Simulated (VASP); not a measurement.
GaSb:

```
Ga Sb
1.0
     0.00000    3.06000    3.06000
     3.06000    0.00000    3.06000
     3.06000    3.06000    0.00000
Ga Sb
1 1
Direct
  0.00000 0.00000 0.00000
  0.25000 0.25000 0.25000
```

- Program: VASP 6.6.1
- Task: relaxation of cell and atoms
- Functional: LDA
- Potentials or basis: VASP PAW LDA potentials, release 64 (Ga_d, Sb)
- Cutoff: 500 eV
- k mesh: 12 × 12 × 12
- Occupations: gaussian, width 0.1 eV
- Spin: no spin polarisation

At the start: pressure -1.6 GPa; volume 28.65 Å³/atom.

Problem. How do energy, volume and symmetry change on relaxing?

Solution. Over 3 steps the energy falls by 4.6 meV/atom and the volume is 27.77 Å³/atom (-3.1 %); space group F-43m (No. 216, to 0.1 Å) before and after.

The path:
```csv
step,energy change (eV),largest force (eV/Å),pressure (GPa),volume (Å³)
1,0.0000,0.0000,-1.63,57.31
2,-0.0080,0.0000,0.64,54.92
3,-0.0092,0.0000,0.00,55.54
```

Final structure:
```
Ga Sb
1.0
     0.00000    3.02827    3.02827
     3.02827    0.00000    3.02827
     3.02827    3.02827    0.00000
Ga Sb
1 1
Direct
  0.00000 0.00000 0.00000
  0.25000 0.25000 0.25000
```

Timing: the LDA cell relaxation behind this (2 atoms in its input) took 89 s on one MPI rank of Intel Xeon 8481C. The command was `mpirun -np 1 vasp_std > vasp.out`. The host was shared, so the time is rough.
